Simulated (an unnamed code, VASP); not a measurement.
Two plane-wave programs on HfO2

Contents of POSCAR:

```
HfO2
1.0
    0.0000000000      2.5291823192      2.5291823192
    2.5038904960      0.0000000000      2.5291823192
    2.5038904960      2.5291823192      0.0000000000
Hf O
1 2
Direct
    0.0000000000      0.0000000000      0.0000000000
    0.2500000000      0.2500000000      0.2500000000
    0.7500000000      0.7500000000      0.7500000000
```

The input INCAR.step1:

```
  PREC = Accurate
  ENCUT = 520
  EDIFF = 1E-5
  ISMEAR = 0
  SIGMA = 0.01
  LREAL = F
  LASPH = T
  NELM = 60
  ALGO = Normal
  ISIF = 2
  LWAVE = T
  LCHARG = F
  GGA = PE
  NBANDS = 18
  KPAR = 4
```

INCAR.step2

```
  PREC = Accurate
  ENCUT = 520
  EDIFF = 1E-6
  ISMEAR = 0
  SIGMA = 0.01
  LREAL = F
  LASPH = T
  NELM = 60
  ALGO = Normal
  ISIF = 2
  LWAVE = F
  LCHARG = F
  GGA = PE
  LHFCALC = T
  HFSCREEN = 0.2079
  PRECFOCK = Normal
  ISTART = 1
  NBANDS = 18
  KPAR = 4
```

File KPOINTS:

```
Automatic mesh
0
Gamma
  6 6 6
```

Input for the unnamed code:

```yaml
crystal:
  lattice:
    - [0.0, 2.5291823192, 2.5291823192]
    - [2.503890496, 0.0, 2.5291823192]
    - [2.503890496, 2.5291823192, 0.0]
  atoms:
    - { symbol: Hf, position: [0.0, 0.0, 0.0] }
    - { symbol: O, position: [0.25, 0.25, 0.25] }
    - { symbol: O, position: [0.75, 0.75, 0.75] }
kpoints:
  mp_grid: { grid: [6, 6, 6] }
  band_path:
    path:
      - [0.0, 0.0, 0.0]
      - [0.5, 0.0, 0.5]
      - [0.625, 0.25, 0.625]
      - [0.375, 0.375, 0.75]
      - [0.5, 0.5, 0.5]
      - [0.5, 0.25, 0.75]
      - [0.0, 0.5, 0.5]
    npoints: 1
hamiltonian:
  xc: hse06
scf:
  occupations: { method: fixed }
  n_extra_bands: 4
output:
  forces: true
  stress: true
  eigenvalues: true
  write_density: true
  write_potential: true
  elf: true
  volumetric_format: npy
```

Change from the starting cell: uniaxial_x strain -1.0%.

Alike in both runs: task single point; functional HSE06; k mesh 6 × 6 × 6; no spin polarisation.

|  | VASP | unnamed code |
| --- | --- | --- |
| version | VASP 6.6.1 | unnamed code |
| potentials or method | VASP PAW PBE potentials, release 64 (Hf_pv, O) | plane waves, PAW |
| plane-wave cutoff (eV) | 520 | 420 |
| occupations | gaussian, width 0.01 eV | fixed |
| valence electrons in the cell | 22 | 38 |

VASP gave:

- gap on the k mesh at the Fermi level (eV): 5.32
- pressure (GPa): -2.6
- traceless stress, the component that is largest in VASP (GPa): 3.40

Q: Estimate the unnamed code's values.

A: gap on the k mesh at the Fermi level (eV): 5.36; pressure (GPa): 2.4; traceless stress, the component that is largest in VASP (GPa): 3.34.

One of these differences is far larger than is usual between the two programs; its cause wasn't traced. VASP's potentials hold 22 valence electrons a cell and the unnamed code's 38, so a difference there can come from the potentials and not from the codes. The unnamed code's warnings: stress exchange threshold loose, stress scf threshold loose.

Spin-orbit coupling is off throughout.

Run times:

- unnamed code: 46 s of wall time on 4 threads of an Intel Xeon at 2.7 GHz, started by `dft run input.yaml --threads 4 --pin off --max-ram 4608MiB --backend cpu --events-out ev --progress --plain --runs-dir out`.

Each time is that of a single run on a shared host, so it is rough. A time includes anything else that the run computed. The unnamed code was a development build.
